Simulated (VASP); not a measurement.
# Ti (Im-3m) in VASP: a series of runs

Runs on Ti. Level: PBEsol. Tasks: single point.

Everything below comes from runs of VASP 6.6.1. Logs are shortened: lines on timing, memory, paths and dates and some standing lists are left out, and cuts for length are marked.

### Step 1. The cell of the first run

It takes space group Im-3m (No. 229, cubic). Conventional cell: a = 3.392 Å, b = 3.392 Å, c = 3.392 Å, α = 90.00°, β = 90.00°, γ = 90.00°. Within 3.9 Å of Ti (site symmetry m-3m) lie 14 Ti at 2.94 to 3.39 Å.

This isn't the form of Ti at room conditions, which is hcp.

### Step 2. Single point, PBEsol, collinear spin (19.52 Å³/atom)

INCAR reads:

```
PREC = Accurate
ENCUT = 520
EDIFF = 1E-6
ISMEAR = 0
SIGMA = 0.15
LREAL = False
LASPH = True
NELM = 150
ALGO = Fast
ISIF = 2
LWAVE = False
LCHARG = False
ISPIN = 2
MAGMOM = 0.125
LORBIT = 11
NUPDOWN = 0.125
LMAXMIX = 4
GGA = PS
NBANDS = 16
```

KPOINTS reads:

```
regular mesh
0
Gamma
  22 22 22
```

POSCAR reads:

```
Ti
1.0
   -1.6961562523      1.6961562523      1.6961562523
    1.6961562523     -1.6961562523      1.6961562523
    1.6961562523      1.6961562523     -1.6961562523
Ti
1
Direct
    0.0000000000      0.0000000000      0.0000000000
```

Potentials or basis: VASP PAW PBE potentials, release 64 (Ti_sv).

Run with:

```console
cat potpaw_PBE.64/Ti_sv/POTCAR > POTCAR
mpirun -np 1 vasp_std > vasp.out
```

OUTCAR:

```text
PREC = Accurate
   ENCUT = 520
   EDIFF = 1E-6
   ISMEAR = 0
   LREAL = False
   LASPH = True
   NELM = 150
   ISIF = 2
   ISPIN = 2
   LORBIT = 11
   NUPDOWN = 0.125
   GGA = PS

 ion  position               nearest neighbor table
   1  0.000  0.000  0.000-

  LATTYP: Found a body centered cubic cell.
 ALAT       =     3.3923125046

  Lattice vectors:

 A1 = (  -1.6961562523,   1.6961562523,   1.6961562523)
 A2 = (   1.6961562523,  -1.6961562523,   1.6961562523)
 A3 = (   1.6961562523,   1.6961562523,  -1.6961562523)

Analysis of symmetry for initial positions (statically):
=====================================================================
 Subroutine PRICEL returns:
 Original cell was already a primitive cell.

 Routine SETGRP: Setting up the symmetry group for a
 body centered cubic supercell.

 Subroutine GETGRP returns: Found 48 space group operations
 (whereof 48 operations were pure point group operations)
 out of a pool of 48 trial point group operations.

The static configuration has the point symmetry O_h .

Analysis of symmetry for dynamics (positions and initial velocities):
=====================================================================
 Subroutine PRICEL returns:
 Original cell was already a primitive cell.

 Routine SETGRP: Setting up the symmetry group for a
 body centered cubic supercell.

 Subroutine GETGRP returns: Found 48 space group operations
 (whereof 48 operations were pure point group operations)
 out of a pool of 48 trial point group operations.

The dynamic configuration has the point symmetry O_h .

Analysis of structural, dynamic, and magnetic symmetry:
=====================================================================
 Subroutine PRICEL returns:
 Original cell was already a primitive cell.

 Routine SETGRP: Setting up the symmetry group for a
 body centered cubic supercell.

 Subroutine GETGRP returns: Found 48 space group operations
 (whereof 48 operations were pure point group operations)
 out of a pool of 48 trial point group operations.

The overall configuration has the point symmetry O_h .

 Subroutine INISYM returns: Found 48 space group operations
 (whereof 48 operations are pure point group operations),
 and found     1 'primitive' translations

----------------------------------------------------------------------------------------

                                     Primitive cell

  volume of cell :      19.5190

  direct lattice vectors                    reciprocal lattice vectors
    -1.696156252  1.696156252  1.696156252     0.000000000  0.294784162  0.294784162
     1.696156252 -1.696156252  1.696156252     0.294784162  0.000000000  0.294784162
     1.696156252  1.696156252 -1.696156252     0.294784162  0.294784162  0.000000000

  length of vectors
     2.937828807  2.937828807  2.937828807     0.416887760  0.416887760  0.416887760

  position of ions in fractional coordinates (direct lattice)
     0.000000000  0.000000000  0.000000000

  ion indices of the primitive-cell ions
   primitive index   ion index
                 1           1

----------------------------------------------------------------------------------------

 KPOINTS: regular mesh

Automatic generation of k-mesh.
 Grid dimensions read from file:
 generate k-points for:   22   22   22

 Generating k-lattice:

  Cartesian coordinates                     Fractional coordinates (reciprocal lattice)
     0.000000000  0.013399280  0.013399280     0.045454545  0.000000000  0.000000000
     0.013399280  0.000000000  0.013399280     0.000000000  0.045454545  0.000000000
     0.013399280  0.013399280  0.000000000     0.000000000  0.000000000  0.045454545

  Length of vectors
     0.018949444  0.018949444  0.018949444

  Shift w.r.t. Gamma in fractional coordinates (k-lattice)
     0.000000000  0.000000000  0.000000000

 Subroutine IBZKPT returns following result:
 ===========================================

 Found    328 irreducible k-points:

 Following reciprocal coordinates:
            Coordinates               Weight
  0.000000  0.000000  0.000000      1.000000
  0.045455  0.000000  0.000000     12.000000
  0.090909  0.000000  0.000000     12.000000
  0.136364  0.000000  0.000000     12.000000
  0.181818  0.000000  0.000000     12.000000
  0.227273  0.000000  0.000000     12.000000
[... 16 lines left out ...]
  0.090909  0.090909  0.000000     24.000000
  0.136364  0.090909  0.000000     48.000000
 [... further k-points ...]
   k-points           NKPTS =    328   k-points in BZ     NKDIM =    328   number of bands    NBANDS=     16
   number of dos      NEDOS =    301   number of ions     NIONS =      1
   total plane-waves  NPLWV =  13824
   dimension x,y,z NGX =    24 NGY =   24 NGZ =   24
   dimension x,y,z NGXF=    48 NGYF=   48 NGZF=   48
   ions per type =               1
   NGX,Y,Z   is equivalent  to a cutoff of  13.58, 13.58, 13.58 a.u.
   NGXF,Y,Z  is equivalent  to a cutoff of  27.16, 27.16, 27.16 a.u.
 SYSTEM =  unknown system
   PREC   = accura    normal or accurate (medium, high low for compatibility)
   ISTART =      0    job   : 0-new  1-cont  2-samecut
   ICHARG =      2    charge: 1-file 2-atom 10-const
   ISPIN  =      2    spin polarized calculation?
   LNONCOLLINEAR =      F non collinear calculations
   LSORBIT =      F    spin-orbit coupling
   LASPH  =      T    aspherical Exc in radial PAW
   ENCUT  =  520.0 eV  38.22 Ry    6.18 a.u.   5.46  5.46  5.46*2*pi/ulx,y,z
   NELM   =    150;   NELMIN=  2; NELMDL= -5     # of ELM steps
   EDIFF  = 0.1E-05   stopping-criterion for ELM
   LREAL  =      F    real-space projection
   EDIFFG = 0.1E-04   stopping-criterion for IOM
   NSW    =      0    number of steps for IOM
   IBRION =     -1    ionic relax: 0-MD 1-quasi-New 2-CG
   NFREE  =      0    steps in history (QN), initial steepest desc. (CG)
   ISIF   =      2    stress and relaxation
   ISYM   =      2    0-nonsym 1-usesym 2-fastsym
   POTIM  = 0.5000    time-step for ionic-motion
   TEBEG  =    0.0;   TEEND  =   0.0 temperature during run
   PSTRESS=    0.0 pullay stress
   NELECT =      12.0000    total number of electrons
   NUPDOWN=       0.1250    fix difference up-down
   EMIN   =  10.00;   EMAX   =-10.00  energy-range for DOS
   EFERMI =   0.00;   METHOD = LEGACY
   ISMEAR =     0;   SIGMA  =   0.15  broadening in eV -4-tet -1-fermi 0-gaus
   EFERMI_NEDOS =   21; number of points for ismear=-14 and -15
   IALGO  =     68    algorithm
   IMIX   =      4    mixing-type and parameters
     AMIX     =   0.40;   BMIX     =  1.00
     AMIX_MAG =   1.60;   BMIX_MAG =  1.00
  volume/ion in A,a.u.               =      19.52       131.72
  Fermi-wavevector in a.u.,A,eV,Ry     =   1.392033  2.630560 26.364752  1.937755
  Thomas-Fermi vector in A             =   2.515814
   LORBIT       =     11    0 simple, 1 ext, 2 COOP (PROOUT), +10 PAW based schemes
   GGA     = PS    functional components
   LHFCALC =     F    Hartree Fock is set to
   AEXX    =    0.0000 exact exchange contribution
   IVDW    =     0    specifies the selected vdW correction
   LEPSILON=     F    determine dielectric tensor
   LRPA    =     F    only Hartree local field effects (RPA)
 spin polarized calculation
 RMM-DIIS sequential band-by-band and
 Gauss-broadening in eV      SIGMA  =   0.15
  energy-cutoff  :      520.00
  volume of cell :       19.52
 maximum number of plane-waves:       543
 NGX is ok and might be reduce to    24

 number of electron      11.9999996 magnetization       0.1250000

 Free energy of the ion-electron system (eV)
  ---------------------------------------------------
  ext. energy  EPLUGINS =         0.00000000
  ---------------------------------------------------
  free energy    TOTEN  =        -8.09877882 eV

  energy without entropy =       -8.06762621  energy(sigma->0) =       -8.08320251

 E-fermi :   6.8081     XC(G=0): -11.0861

 val. band max:        6.8079110716   @ k =   0.2273   0.1364   0.0455
 cond. band min:       6.8100739219   @ k =   0.1818   0.1364   0.0455
 fundamental gap:      0.0021628503
 Fermi energy:         6.8095592102

 spin component 1

 k-point     1 :       0.0000    0.0000    0.0000
  band No.  band energies     occupation
      1     -49.7670      1.00000
      2     -25.8307      1.00000
      3     -25.8307      1.00000
      4     -25.8307      1.00000
      5       1.0849      1.00000
      6       7.6323      0.00000
[... 8 lines left out ...]
     15      28.5982      0.00000
     16      31.0518      0.00000

 k-point     2 :       0.0455    0.0000    0.0000
  band No.  band energies     occupation
      1     -49.7653      1.00000
      2     -25.8404      1.00000
      3     -25.8338      1.00000
      4     -25.8308      1.00000
      5       1.1489      1.00000
      6       7.6049      0.00000
[... 8 lines left out ...]
     15      28.6609      0.00000
     16      30.1148      0.00000

 k-point     3 :       0.0909    0.0000    0.0000
  band No.  band energies     occupation
      1     -49.7605      1.00000
      2     -25.8687      1.00000
      3     -25.8428      1.00000
      4     -25.8309      1.00000
      5       1.3380      1.00000
      6       7.5259      0.00000
[... 8 lines left out ...]
     15      28.5178      0.00000
     16      28.9042      0.00000
[... 362 lines left out ...]
 k-point    23 :       0.0909    0.0909    0.0000
  band No.  band energies     occupation
      1     -49.7484      1.00000
      2     -25.9381      1.00000
      3     -25.8560      1.00000
      4     -25.8400      1.00000
      5       1.8249      1.00000
      6       7.3785      0.00000
[... 8 lines left out ...]
     15      27.1940      0.00000
     16      28.9698      0.00000

 k-point    24 :       0.1364    0.0909    0.0000
  band No.  band energies     occupation
      1     -49.7390      1.00000
      2     -25.9901      1.00000
      3     -25.8728      1.00000
      4     -25.8428      1.00000
      5       2.2289      1.00000
      6       7.2377      0.00003
[... 8 lines left out ...]
     15      27.3066      0.00000
     16      28.8464      0.00000

 [... further k-points ...]

 spin component 2

 k-point     1 :       0.0000    0.0000    0.0000
  band No.  band energies     occupation
      1     -49.6905      1.00000
      2     -25.7538      1.00000
      3     -25.7538      1.00000
      4     -25.7538      1.00000
      5       1.1690      1.00000
      6       7.7323      0.00000
[... 8 lines left out ...]
     15      28.6548      0.00000
     16      31.1300      0.00000

 k-point     2 :       0.0455    0.0000    0.0000
  band No.  band energies     occupation
      1     -49.6888      1.00000
      2     -25.7635      1.00000
      3     -25.7568      1.00000
      4     -25.7538      1.00000
      5       1.2329      1.00000
      6       7.7049      0.00000
[... 8 lines left out ...]
     15      28.7215      0.00000
     16      30.1734      0.00000

 k-point     3 :       0.0909    0.0000    0.0000
  band No.  band energies     occupation
      1     -49.6840      1.00000
      2     -25.7917      1.00000
      3     -25.7658      1.00000
      4     -25.7539      1.00000
      5       1.4220      1.00000
      6       7.6258      0.00000
[... 8 lines left out ...]
     15      28.5938      0.00000
     16      28.9982      0.00000
[... 362 lines left out ...]
 k-point    23 :       0.0909    0.0909    0.0000
  band No.  band energies     occupation
      1     -49.6719      1.00000
      2     -25.8609      1.00000
      3     -25.7790      1.00000
      4     -25.7630      1.00000
      5       1.9088      1.00000
      6       7.4777      0.00000
[... 8 lines left out ...]
     15      27.2642      0.00000
     16      29.0586      0.00000

 k-point    24 :       0.1364    0.0909    0.0000
  band No.  band energies     occupation
      1     -49.6625      1.00000
      2     -25.9128      1.00000
      3     -25.7958      1.00000
      4     -25.7658      1.00000
      5       2.3128      1.00000
      6       7.3365      0.00000
[... 8 lines left out ...]
     15      27.3797      0.00000
     16      28.9383      0.00000

 [... further k-points ...]

------------------------ aborting loop because EDIFF is reached ----------------------------------------

  FORCE on cell =-STRESS in cart. coord.  units (eV):
  Direction    XX          YY          ZZ          XY          YZ          ZX
  --------------------------------------------------------------------------------------
  -------------------------------------------------------------------------------------
  Total       -1.7139508     -1.7139508     -1.7139508      0.0000000      0.0000000      0.0000000
  in kB     -140.6861567   -140.6861567   -140.6861567      0.0000000      0.0000000      0.0000000
  external PRESSURE =    -140.6861567 kB  Pullay stress =       0.0000000 kB

 VOLUME and BASIS-vectors are now :
 -----------------------------------------------------------------------------
  energy-cutoff  :      520.00
  volume of cell :       19.52
      direct lattice vectors                 reciprocal lattice vectors
    -1.696156252  1.696156252  1.696156252     0.000000000  0.294784162  0.294784162
     1.696156252 -1.696156252  1.696156252     0.294784162  0.000000000  0.294784162
     1.696156252  1.696156252 -1.696156252     0.294784162  0.294784162  0.000000000

 POSITION                                       TOTAL-FORCE (eV/Angst)
 -----------------------------------------------------------------------------------
      0.00000      0.00000      0.00000        -0.000000      0.000000     -0.000000
 -----------------------------------------------------------------------------------
    total drift:                               -0.000000      0.000000      0.000000

  FREE ENERGIE OF THE ION-ELECTRON SYSTEM (eV)
  ---------------------------------------------------
  free  energy   TOTEN  =        -8.0987788175 eV

  energy  without entropy=       -8.0676262093  energy(sigma->0) =       -8.08320251

 total charge

# of ion       s       p       d       tot
------------------------------------------
    1        2.223   6.092   1.830  10.145

 magnetization (x)

# of ion       s       p       d       tot
------------------------------------------
    1        0.001   0.006   0.079   0.086
```

It took 3.4 min on 1 thread of Intel Xeon Platinum 8259CL at 2.50GHz (Skylake/Cascade Lake), shared host; peak memory 0.26 GiB.

What came out:

```
Free energy                                           : -8.0988 eV
Pressure                                              : -14.1 GPa
Net moment                                            : 0.12 μB per cell
Site moments                                          : Ti +0.09 μB
Valence electrons inside the program's atomic spheres : Ti 10.14
```

Caveat: the cell stands under tension; the PAW data sets were made with another functional, which shifts forces and pressure a little; the total moment is fixed, so each spin has its own Fermi level and the state may be an excited one.

### Step 3. Single point, PBEsol, collinear spin (19.52 Å³/atom)

INCAR reads:

```
SYSTEM = Ti
  PREC = Accurate
  ENCUT = 520
  EDIFF = 1E-6
  ISMEAR = 0
  SIGMA = 0.15
  LREAL = .FALSE.
  LASPH = .TRUE.
  NELM = 150
  ALGO = Normal
  ISIF = 2
  LWAVE = .FALSE.
  LCHARG = .FALSE.
  ISPIN = 2
  MAGMOM = 0.625
  LORBIT = 11
  NUPDOWN = 0.625
  LMAXMIX = 4
  GGA = PS
  NBANDS = 16
```

KPOINTS reads:

```
regular mesh
0
G
  22 22 22
  0 0 0
```

POSCAR is that of step 2.

Potentials or basis: VASP PAW PBE potentials, release 64 (Ti_sv).

Run with:

```console
cat potpaw_PBE.64/Ti_sv/POTCAR > POTCAR
mpirun -np 1 vasp_std > vasp.out
```

OUTCAR:

```text
SYSTEM = Ti
   PREC = Accurate
   ENCUT = 520
   EDIFF = 1E-6
   ISMEAR = 0
   LREAL = .FALSE.
   LASPH = .TRUE.
   NELM = 150
   ISIF = 2
   ISPIN = 2
   LORBIT = 11
   NUPDOWN = 0.625
   GGA = PS

 ion  position               nearest neighbor table
   1  0.000  0.000  0.000-

  LATTYP: Found a body centered cubic cell.
 ALAT       =     3.3923125046

  Lattice vectors:

 A1 = (  -1.6961562523,   1.6961562523,   1.6961562523)
 A2 = (   1.6961562523,  -1.6961562523,   1.6961562523)
 A3 = (   1.6961562523,   1.6961562523,  -1.6961562523)
[... 1120 lines left out ...]
  -------------------------------------------------------------------------------------
  Total       -1.6381708     -1.6381708     -1.6381708      0.0000000     -0.0000000      0.0000000
  in kB     -134.4659093   -134.4659093   -134.4659093      0.0000000     -0.0000000      0.0000000
  external PRESSURE =    -134.4659093 kB  Pullay stress =       0.0000000 kB

 VOLUME and BASIS-vectors are now :
 -----------------------------------------------------------------------------
  energy-cutoff  :      520.00
  volume of cell :       19.52
      direct lattice vectors                 reciprocal lattice vectors
    -1.696156252  1.696156252  1.696156252     0.000000000  0.294784162  0.294784162
     1.696156252 -1.696156252  1.696156252     0.294784162  0.000000000  0.294784162
     1.696156252  1.696156252 -1.696156252     0.294784162  0.294784162  0.000000000

 POSITION                                       TOTAL-FORCE (eV/Angst)
 -----------------------------------------------------------------------------------
      0.00000      0.00000      0.00000         0.000000     -0.000000      0.000000
 -----------------------------------------------------------------------------------
    total drift:                                0.000000      0.000000     -0.000000

  FREE ENERGIE OF THE ION-ELECTRON SYSTEM (eV)
  ---------------------------------------------------
  free  energy   TOTEN  =        -8.0982170443 eV

  energy  without entropy=       -8.0670094964  energy(sigma->0) =       -8.08261327

 total charge

# of ion       s       p       d       tot
------------------------------------------
    1        2.223   6.094   1.829  10.145

 magnetization (x)

# of ion       s       p       d       tot
------------------------------------------
    1        0.003   0.030   0.397   0.429
```

stdout:

```text
POSCAR found type information on POSCAR Ti
 POSCAR found :  1 types and       1 ions
 scaLAPACK will be used
 -----------------------------------------------------------------------------
|                                                                             |
|                                                                             |
|     You enforced a specific xc type in the INCAR file but a different       |
|     I HOPE YOU KNOW WHAT YOU ARE DOING!                                     |
|                                                                             |
 -----------------------------------------------------------------------------

 LDA part: xc-table for (Slater+PW92), standard interpolation
 POSCAR, INCAR and KPOINTS ok, starting setup
 FFT: planning ... GRIDC
 FFT: planning ... GRID_SOFT
 FFT: planning ... GRID
 WAVECAR not read
 entering main loop
```

It took 2.5 min on 1 thread of Intel Xeon Platinum 8259CL at 2.50GHz (Skylake/Cascade Lake), shared host; peak memory 0.26 GiB.

Results:

- Free energy: -8.0982 eV
- Pressure: -13.4 GPa
- Net moment: 0.62 μB per cell
- Site moments: Ti +0.43 μB
- Valence electrons inside the program's atomic spheres: Ti 10.14

Caveat: the cell stands under tension; the PAW data sets were made with another functional, which shifts forces and pressure a little; the total moment is fixed, so each spin has its own Fermi level and the state may be an excited one.
